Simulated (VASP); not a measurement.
# Ge (P-3m1) in VASP: notebook, part 2 of 2

VASP 6.6.1. Earlier steps stand in the parts before.

## Step 3: Single point, PBEsol (atoms displaced along a vibrational mode)

Input file INCAR:

```
SYSTEM = Ge
ALGO     = Normal         ! electronic algorithm
EDIFF    = 1E-6           ! SCF threshold, eV
ENCUT    = 520            ! plane-wave cutoff, eV
GGA      = PS             ! functional
ISIF     = 2              ! what is computed and relaxed
ISMEAR   = 0              ! smearing method
LASPH    = .True.         ! aspherical terms in the spheres
LCHARG   = .False.        ! write CHGCAR
LREAL    = .False.        ! projectors in reciprocal space
LWAVE    = .False.        ! write WAVECAR
NBANDS   = 36             ! bands
NELM     = 100            ! most SCF steps
PREC     = Accurate       ! precision mode
SIGMA    = 0.15           ! smearing width, eV
```

Input file KPOINTS:

```
k-points
0
Gamma
  12 12 8
  0 0 0
```

Input file POSCAR:

```
Ge
1.0
    3.9969678642      0.0000000000      0.0000000000
   -1.9984839321      3.4614757085      0.0000000000
    0.0000000000      0.0000000000      6.5963651330
Ge
4
Direct
    0.6666666667      0.3333333333      0.0970215511
    0.3333333333      0.6666666667      0.5288021619
    0.6666666667      0.3333333333      0.4711978381
    0.3333333333      0.6666666667      0.9029784489
```

Potentials or basis: VASP PAW PBE potentials, release 64 (Ge_d).

On the command line:

```
cat potpaw_PBE.64/Ge_d/POTCAR > POTCAR
mpirun -np 1 vasp_std > vasp.out
```

OUTCAR:

```text
SYSTEM = Ge
   EDIFF = 1E-6
   ENCUT = 520
   GGA = PS
   ISIF = 2
   ISMEAR = 0
   LASPH = .True.
   LREAL = .False.
   NELM = 100
   PREC = Accurate

 ion  position               nearest neighbor table
   1  0.667  0.333  0.097-   3 2.47   4 2.64   4 2.64   4 2.64
   2  0.333  0.667  0.529-   3 2.34   3 2.34   3 2.34   4 2.47
   3  0.667  0.333  0.471-   2 2.34   2 2.34   2 2.34   1 2.47
   4  0.333  0.667  0.903-   2 2.47   1 2.64   1 2.64   1 2.64

  LATTYP: Found a hexagonal cell.
 ALAT       =     3.9969678642
 C/A-ratio  =     1.6503422987

  Lattice vectors:

 A1 = (   3.9969678642,   0.0000000000,   0.0000000000)
 A2 = (  -1.9984839321,   3.4614757085,   0.0000000000)
 A3 = (   0.0000000000,   0.0000000000,   6.5963651330)

Analysis of symmetry for initial positions (statically):
=====================================================================
 Subroutine PRICEL returns:
 Original cell was already a primitive cell.

 Routine SETGRP: Setting up the symmetry group for a
 hexagonal supercell.
[... 168 lines left out ...]
  free energy    TOTEN  =       -18.68660321 eV

  energy without entropy =      -18.67235647  energy(sigma->0) =      -18.67947984

 E-fermi :   4.8954     XC(G=0): -10.1344

 val. band max:        4.8936386088   @ k =   0.4167   0.0000   0.1250
 cond. band min:       4.9087903783   @ k =   0.0000   0.4167   0.2500
 fundamental gap:      0.0151517695
 Fermi energy:         4.8954143249

 k-point     1 :       0.0000    0.0000    0.0000
  band No.  band energies     occupation
      1     -20.5122      2.00000
      2     -20.5122      2.00000
      3     -20.5087      2.00000
      4     -20.4587      2.00000
      5     -20.4587      2.00000
      6     -20.2932      2.00000
[... 925 lines left out ...]
     35       9.9297      0.00000
     36      11.0658      0.00000

 [... further k-points ...]

------------------------ aborting loop because EDIFF is reached ----------------------------------------

  FORCE on cell =-STRESS in cart. coord.  units (eV):
  Direction    XX          YY          ZZ          XY          YZ          ZX
  --------------------------------------------------------------------------------------
  -------------------------------------------------------------------------------------
  Total        1.5973623      1.5973623     -0.9727863      0.0000000      0.0000000      0.0000000
  in kB       28.0425420     28.0425420    -17.0777791      0.0000000      0.0000000      0.0000000
  external PRESSURE =      13.0024350 kB  Pullay stress =       0.0000000 kB

 VOLUME and BASIS-vectors are now :
 -----------------------------------------------------------------------------
  energy-cutoff  :      520.00
  volume of cell :       91.26
      direct lattice vectors                 reciprocal lattice vectors
     3.996967864  0.000000000  0.000000000     0.250189652  0.144447063  0.000000000
    -1.998483932  3.461475709  0.000000000     0.000000000  0.288894126  0.000000000
     0.000000000  0.000000000  6.596365133     0.000000000  0.000000000  0.151598643

 POSITION                                       TOTAL-FORCE (eV/Angst)
 -----------------------------------------------------------------------------------
      1.99848      1.15383      0.63999        -0.000000      0.000000     -2.331240
     -0.00000      2.30765      3.48817         0.000000      0.000000      1.270662
      1.99848      1.15383      3.10819         0.000000      0.000000     -1.270662
     -0.00000      2.30765      5.95638        -0.000000     -0.000000      2.331240
 -----------------------------------------------------------------------------------
    total drift:                                0.000000      0.000000      0.000000

  FREE ENERGIE OF THE ION-ELECTRON SYSTEM (eV)
  ---------------------------------------------------
  free  energy   TOTEN  =       -18.6866032059 eV

  energy  without entropy=      -18.6723564678  energy(sigma->0) =      -18.67947984
```

OSZICAR:

```text
N       E                     dE             d eps       ncg     rms          rms(c)
DAV:   1     0.492193768410E+03    0.49219E+03   -0.28227E+04 10980   0.427E+03
DAV:   2     0.673976615030E+02   -0.42480E+03   -0.41409E+03  9432   0.805E+02
DAV:   3    -0.142940635865E+02   -0.81692E+02   -0.80635E+02 10316   0.209E+02
DAV:   4    -0.189205436077E+02   -0.46265E+01   -0.46069E+01 10976   0.588E+01
DAV:   5    -0.190157240043E+02   -0.95180E-01   -0.95109E-01 10572   0.920E+00    0.449E+00
DAV:   6    -0.187769481728E+02    0.23878E+00   -0.16044E-01 13148   0.611E+00    0.256E+00
DAV:   7    -0.186858904844E+02    0.91058E-01   -0.18429E-01 10300   0.396E+00    0.361E-01
DAV:   8    -0.186862218811E+02   -0.33140E-03   -0.24233E-02 10380   0.160E+00    0.165E-01
DAV:   9    -0.186865106910E+02   -0.28881E-03   -0.17096E-03 10860   0.531E-01    0.537E-02
DAV:  10    -0.186865926078E+02   -0.81917E-04   -0.19432E-04 10628   0.130E-01    0.155E-02
DAV:  11    -0.186866016264E+02   -0.90187E-05   -0.25683E-05 11792   0.578E-02    0.611E-03
DAV:  12    -0.186866030680E+02   -0.14416E-05   -0.39420E-06  9200   0.195E-02    0.217E-03
DAV:  13    -0.186866032059E+02   -0.13784E-06   -0.61763E-07  5856   0.902E-03
   1 F= -.18686603E+02 E0= -.18679480E+02  d E =-.142467E-01
```

Run time: 6.8 min. Hardware: 1 thread of AMD EPYC 7R13 (Zen 3), shared host; peak memory 0.38 GiB.

What came out:

| Item | Value |
| --- | --- |
| Free energy | -18.6866 eV |
| Pressure | 1.3 GPa |
| Largest force | 2.331 eV/Å |
| Band gap on the k mesh | zero (bands 28 and 29 overlap by 0.92 eV) |

Forces on the atoms (eV/Å):
```
Ge   0.000  0.000 -2.331
Ge   0.000  0.000  1.271
Ge   0.000  0.000 -1.271
Ge   0.000  0.000  2.331
```

Stress tensor (GPa, compression positive):
```
 2.80  0.00  0.00
 0.00  2.80  0.00
 0.00  0.00 -1.71
```

Caveat: the cell differs from its parent crystal (atoms displaced along a vibrational mode); the PAW data sets were made with another functional, which shifts forces and pressure a little.

## Step 4: Single point, PBEsol (atoms displaced along a vibrational mode)

Input file INCAR:

```
SYSTEM = Ge
PREC = Accurate ; ENCUT = 520
EDIFF = 1E-6 ; ISMEAR = 0
SIGMA = 0.15 ; LREAL = .False.
LASPH = .True. ; NELM = 60
ALGO = Normal ; ISIF = 2
LWAVE = .False. ; LCHARG = .False.
GGA = PS ; NBANDS = 36
```

Input file KPOINTS:

```
Automatic mesh
0
Gamma
  12 12 8
  0 0 0
```

Input file POSCAR:

```
Ge
1.0
    3.9969678642      0.0000000000      0.0000000000
   -1.9984839321      3.4614757085      0.0000000000
    0.0000000000      0.0000000000      6.5963651330
Ge
4
Direct
    0.6666666667      0.3333333333      0.0401720601
    0.3333333333      0.6666666667      0.5856516529
    0.6666666667      0.3333333333      0.4143483471
    0.3333333333      0.6666666667      0.9598279399
```

On the command line:

```
cat potpaw_PBE.64/Ge_d/POTCAR > POTCAR
mpirun -np 1 vasp_std > vasp.out
```

Wall time 6.2 min (1 thread of AMD EPYC 7R13 (Zen 3), shared host); peak memory 0.37 GiB.

It converged, with:

- Free energy: -19.1893 eV
- Pressure: 0.4 GPa
- Largest force: 1.744 eV/Å
- Band gap on the k mesh: zero (bands 28 and 29 overlap by 0.53 eV)

Forces in eV/Å, atoms in the order of the input:
```
Ge   0.000  0.000  1.283
Ge   0.000  0.000 -1.744
Ge   0.000  0.000  1.744
Ge   0.000  0.000 -1.283
```

Stress tensor (GPa, compression positive):
```
 1.10  0.00  0.00
 0.00  1.10  0.00
 0.00  0.00 -1.14
```

Levels at points of the mesh, in eV from the Fermi level:
| k point | band 25 | band 26 | band 27 | band 28 | band 29 | band 30 | band 31 | band 32 |
| --- | --- | --- | --- | --- | --- | --- | --- | --- |
| (0.00, 0.00, 0.00) | -2.01 | -0.83 | -0.21 | 0.00 | 0.48 | 0.48 | 2.04 | 2.04 |
| (0.50, 0.00, 0.00) | -4.61 | -3.61 | -2.96 | -1.07 | 0.05 | 1.64 | 3.29 | 3.47 |
| (0.00, 0.00, 0.50) | -1.84 | -1.84 | -0.58 | -0.08 | -0.08 | 1.63 | 2.83 | 2.83 |
| (0.50, 0.00, 0.50) | -3.43 | -2.74 | -2.42 | -1.60 | 0.05 | 0.38 | 1.33 | 2.55 |

Caveat: the cell differs from its parent crystal (atoms displaced along a vibrational mode); semilocal functionals underestimate gaps, and a narrow one can read as zero; the PAW data sets were made with another functional, which shifts forces and pressure a little.

## Step 5: Single point, PBEsol (atoms displaced along a vibrational mode)

Input file INCAR:

```
PREC = Accurate
ENCUT = 520
EDIFF = 1E-7
ISMEAR = 0
SIGMA = 0.15
LREAL = False
LASPH = True
NELM = 60
ALGO = Normal
ISIF = 2
LWAVE = False
LCHARG = False
GGA = PS
NBANDS = 36
```

Input file KPOINTS:

```
Automatic mesh
0
Gamma
  12 12 8
```

Input file POSCAR:

```
Ge
1.0
    3.9969678642      0.0000000000      0.0000000000
   -1.9984839321      3.4614757085      0.0000000000
    0.0000000000      0.0000000000      6.5963651330
Ge
4
Direct
    0.6666666667      0.3333333333      0.0799667038
    0.3333333333      0.6666666667      0.5458570092
    0.6666666667      0.3333333333      0.4541429908
    0.3333333333      0.6666666667      0.9200332962
```

On the command line:

```
cat potpaw_PBE.64/Ge_d/POTCAR > POTCAR
mpirun -np 1 vasp_std > vasp.out
```

It took 5.1 min on 1 thread of AMD EPYC 7R13 (Zen 3), shared host; peak memory 0.38 GiB.

The run converged. Its results:

- Free energy: -19.3965 eV
- Pressure: 0.2 GPa
- Largest force: 1.358 eV/Å
- Band gap on the k mesh: zero (bands 28 and 29 overlap by 0.50 eV)

Forces in eV/Å, atoms in the order of the input:
```
Ge   0.000  0.000 -1.358
Ge   0.000  0.000  1.099
Ge   0.000  0.000 -1.099
Ge   0.000  0.000  1.358
```

Stress tensor (GPa, compression positive):
```
 0.63  0.00  0.00
 0.00  0.63  0.00
 0.00  0.00 -0.67
```

Levels at points of the mesh, in eV from the Fermi level:
| k point | band 26 | band 27 | band 28 | band 29 | band 30 | band 31 |
| --- | --- | --- | --- | --- | --- | --- |
| (0.00, 0.00, 0.00) | -0.67 | -0.24 | -0.01 | 0.31 | 0.31 | 2.06 |
| (0.50, 0.00, 0.00) | -3.48 | -2.96 | -1.24 | 0.14 | 1.60 | 3.32 |
| (0.00, 0.00, 0.50) | -1.67 | -0.35 | -0.28 | -0.28 | 1.38 | 2.89 |
| (0.50, 0.00, 0.50) | -2.75 | -2.50 | -1.80 | 0.13 | 0.40 | 1.46 |

Caveat: the cell differs from its parent crystal (atoms displaced along a vibrational mode); semilocal functionals underestimate gaps, and a narrow one can read as zero; the PAW data sets were made with another functional, which shifts forces and pressure a little.

## Step 6: Overview

| cell | gap on the mesh (eV) | pressure (GPa) | largest force (eV/Å) |
| --- | --- | --- | --- |
| as given, atomic positions A | none | 2.1 | 2.77 |
| as given, atomic positions B | none | 1.3 | 2.33 |
| as given, atomic positions C | none | 0.4 | 1.74 |
| as given, atomic positions D | none | 0.2 | 1.36 |

Alike in all rows: task single point; level PBEsol; potentials or basis VASP PAW PBE potentials, release 64 (Ge_d); no spin polarisation; k mesh 12 × 12 × 8; cutoff (eV) 520; smearing gaussian 0.15 eV.

Caveats: the PAW data sets were made with another functional, which shifts forces and pressure a little; semilocal functionals underestimate gaps, and a narrow one can read as zero (at least some runs); the stress differs along the axes, from -2 to 4 GPa (at least some runs).

Total energies depend on the potentials used, so only differences within one code and one set of settings carry meaning.
